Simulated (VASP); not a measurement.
# Mn (Fd-3m) in VASP: notebook, part 2 of 2

VASP 6.6.1. The steps go on from the part before.

## Step 4: Electric field gradients, PBE, collinear spin, ferromagnetic start (volume scaled by 1.02)

INCAR reads:

```
PREC = Accurate
ENCUT = 520
EDIFF = 1E-8
ISMEAR = -1
SIGMA = 0.05
LREAL = False
LASPH = True
NELM = 150
ALGO = Normal
ISIF = 2
LWAVE = False
LCHARG = False
ISPIN = 2
MAGMOM = 4 4
LORBIT = 11
LMAXMIX = 4
GGA = PE
LEFG = True
NBANDS = 24
```

KPOINTS reads:

```
Automatic mesh
0
Gamma
  13 13 13
```

POSCAR reads:

```
Mn
1.0
    0.0000000000      2.4921343755      2.4921343755
    2.4921343755      0.0000000000      2.4921343755
    2.4921343755      2.4921343755      0.0000000000
Mn
2
Direct
    0.0000000000      0.0000000000      0.0000000000
    0.2500000000      0.2500000000      0.2500000000
```

Potentials or basis: VASP PAW PBE potentials, release 64 (Mn_pv).

Launch:

```sh
> cat potpaw_PBE.64/Mn_pv/POTCAR > POTCAR
> mpirun -np 1 vasp_std > vasp.out
```

OUTCAR:

```text
PREC = Accurate
   ENCUT = 520
   EDIFF = 1E-8
   ISMEAR = -1
   LREAL = False
   LASPH = True
   NELM = 150
   ISIF = 2
   ISPIN = 2
   LORBIT = 11
   GGA = PE

 ion  position               nearest neighbor table
   1  0.000  0.000  0.000-   2 2.16   2 2.16   2 2.16   2 2.16
   2  0.250  0.250  0.250-   1 2.16   1 2.16   1 2.16   1 2.16

  LATTYP: Found a face centered cubic cell.
 ALAT       =     4.9842687510

  Lattice vectors:

 A1 = (   0.0000000000,   2.4921343755,   2.4921343755)
 A2 = (   2.4921343755,   0.0000000000,   2.4921343755)
 A3 = (   2.4921343755,   2.4921343755,   0.0000000000)

Analysis of symmetry for initial positions (statically):
=====================================================================
 Subroutine PRICEL returns:
 Original cell was already a primitive cell.

 Routine SETGRP: Setting up the symmetry group for a
 face centered cubic supercell.

 Subroutine GETGRP returns: Found 48 space group operations
 (whereof 24 operations were pure point group operations)
 out of a pool of 48 trial point group operations.

The static configuration has the point symmetry T_d .
 The point group associated with its full space group is O_h .

Analysis of symmetry for dynamics (positions and initial velocities):
=====================================================================
 Subroutine PRICEL returns:
 Original cell was already a primitive cell.

 Routine SETGRP: Setting up the symmetry group for a
 face centered cubic supercell.

 Subroutine GETGRP returns: Found 48 space group operations
 (whereof 24 operations were pure point group operations)
 out of a pool of 48 trial point group operations.

The dynamic configuration has the point symmetry T_d .
 The point group associated with its full space group is O_h .

Analysis of structural, dynamic, and magnetic symmetry:
=====================================================================
 Subroutine PRICEL returns:
 Original cell was already a primitive cell.

 Routine SETGRP: Setting up the symmetry group for a
 face centered cubic supercell.

 Subroutine GETGRP returns: Found 48 space group operations
 (whereof 24 operations were pure point group operations)
 out of a pool of 48 trial point group operations.

The overall configuration has the point symmetry T_d .
 The point group associated with its full space group is O_h .

 Subroutine INISYM returns: Found 48 space group operations
 (whereof 24 operations are pure point group operations),
 and found     1 'primitive' translations

----------------------------------------------------------------------------------------

                                     Primitive cell

  volume of cell :      30.9560

[... 105 lines left out ...]
   IALGO  =     38    algorithm
   IMIX   =      4    mixing-type and parameters
     AMIX     =   0.40;   BMIX     =  1.00
     AMIX_MAG =   1.60;   BMIX_MAG =  1.00
  volume/ion in A,a.u.               =      15.48       104.45
  Fermi-wavevector in a.u.,A,eV,Ry     =   1.544606  2.918883 32.460901  2.385809
  Thomas-Fermi vector in A             =   2.650103
   LORBIT       =     11    0 simple, 1 ext, 2 COOP (PROOUT), +10 PAW based schemes
   GGA     = PE    functional components
   LHFCALC =     F    Hartree Fock is set to
   AEXX    =    0.0000 exact exchange contribution
   IVDW    =     0    specifies the selected vdW correction
   LEPSILON=     F    determine dielectric tensor
   LRPA    =     F    only Hartree local field effects (RPA)
 spin polarized calculation
  energy-cutoff  :      520.00
  volume of cell :       30.96
 maximum number of plane-waves:       869
   NGX = 13   NGY = 13   NGZ = 13

 number of electron      25.9999981 magnetization      -0.0001210

 number of electron      25.9999981 magnetization       0.0000042

 Free energy of the ion-electron system (eV)
  ---------------------------------------------------
  ext. energy  EPLUGINS =         0.00000000
  ---------------------------------------------------
  free energy    TOTEN  =       -15.18335932 eV

  energy without entropy =      -15.16990792  energy(sigma->0) =      -15.17663362

 E-fermi :   5.8370     XC(G=0): -11.5911

 val. band max:        5.8359067750   @ k =  -0.3846   0.2308   0.0000
 cond. band min:       5.8583643082   @ k =  -0.3846   0.3846   0.0000
 fundamental gap:      0.0224575332
 Fermi energy:         5.8369539922

 spin component 1

 k-point     1 :       0.0000    0.0000    0.0000
  band No.  band energies     occupation
      1     -42.0298      1.00000
      2     -42.0298      1.00000
      3     -42.0298      1.00000
      4     -41.3516      1.00000
      5     -41.3516      1.00000
      6     -41.3516      1.00000
[... 637 lines left out ...]
     23      22.6361      0.00000
     24      23.8400      0.00000

 [... further k-points ...]

 spin component 2

 k-point     1 :       0.0000    0.0000    0.0000
  band No.  band energies     occupation
      1     -42.0298      1.00000
      2     -42.0298      1.00000
      3     -42.0298      1.00000
      4     -41.3516      1.00000
      5     -41.3516      1.00000
      6     -41.3516      1.00000
[... 637 lines left out ...]
     23      22.6361      0.00000
     24      23.8400      0.00000

 [... further k-points ...]
[... 5 lines left out ...]
  --------------------------------------------------------------------------------------
  -------------------------------------------------------------------------------------
  Total       -0.4451953     -0.4451953     -0.4451953      0.0000000      0.0000000      0.0000000
  in kB      -23.0418231    -23.0418231    -23.0418231      0.0000000      0.0000000      0.0000000
  external PRESSURE =     -23.0418231 kB  Pullay stress =       0.0000000 kB

 VOLUME and BASIS-vectors are now :
 -----------------------------------------------------------------------------
  energy-cutoff  :      520.00
  volume of cell :       30.96
      direct lattice vectors                 reciprocal lattice vectors
     0.000000000  2.492134376  2.492134376    -0.200631236  0.200631236  0.200631236
     2.492134376  0.000000000  2.492134376     0.200631236 -0.200631236  0.200631236
     2.492134376  2.492134376  0.000000000     0.200631236  0.200631236 -0.200631236

 POSITION                                       TOTAL-FORCE (eV/Angst)
 -----------------------------------------------------------------------------------
      0.00000      0.00000      0.00000        -0.000000     -0.000000     -0.000000
      1.24607      1.24607      1.24607         0.000000      0.000000      0.000000
 -----------------------------------------------------------------------------------
    total drift:                                0.000000      0.000000      0.000000

  FREE ENERGIE OF THE ION-ELECTRON SYSTEM (eV)
  ---------------------------------------------------
  free  energy   TOTEN  =       -15.1833593226 eV

  energy  without entropy=      -15.1699079181  energy(sigma->0) =      -15.17663362

 Electric field gradients (V/A^2)
---------------------------------------------------------------------
 ion       V_xx      V_yy      V_zz      V_xy      V_xz      V_yz
---------------------------------------------------------------------
   1       0.000    -0.000     0.000    -0.000    -0.000    -0.000
   2       0.000    -0.000     0.000    -0.000    -0.000    -0.000
---------------------------------------------------------------------

 Electric field gradients after diagonalization (V/A^2)
 (convention: |V_zz| > |V_xx| > |V_yy|)
----------------------------------------------------------------------
 ion       V_xx      V_yy      V_zz     asymmetry (V_yy - V_xx)/ V_zz
----------------------------------------------------------------------
   1       0.000     0.000    -0.001       0.000
   2       0.000     0.000    -0.001       0.000
----------------------------------------------------------------------

           NMR quadrupolar parameters

 Cq : quadrupolar parameter    Cq=e*Q*V_zz/h
 eta: asymmetry parameters     (V_yy - V_xx)/ V_zz
 Q  : nuclear electric quadrupole moment in mb (millibarn)
----------------------------------------------------------------------
 ion       Cq(MHz)       eta       Q (mb)
----------------------------------------------------------------------
   1      -0.000       0.000       1.000
   2      -0.000       0.000       1.000
----------------------------------------------------------------------

 total charge

# of ion       s       p       d       tot
------------------------------------------
    1        0.476   6.253   5.291  12.019
    2        0.476   6.253   5.291  12.019
--------------------------------------------------
tot          0.951  12.505  10.582  24.039

 magnetization (x)

# of ion       s       p       d       tot
------------------------------------------
    1       -0.000   0.000   0.000   0.000
    2       -0.000   0.000   0.000   0.000
--------------------------------------------------
tot         -0.000   0.000   0.000   0.000
```

Wall time 74 s (1 thread of Intel Xeon Platinum 8559C (Emerald Rapids), shared host); peak memory 0.23 GiB.

Results:

| Item | Value |
| --- | --- |
| Free energy | -15.1834 eV |
| Pressure | -2.3 GPa |
| Band gap on the k mesh | zero (filled and empty bands overlap) |
| Net moment | 0.00 μB per cell |
| Valence electrons inside the program's atomic spheres | Mn 12.02 |

Caveat: the starting moments collapsed, and a magnetic state may lie lower; without QUAD_EFG the Cq values of the log hold for a quadrupole moment of 1 mb, not for the nuclei.
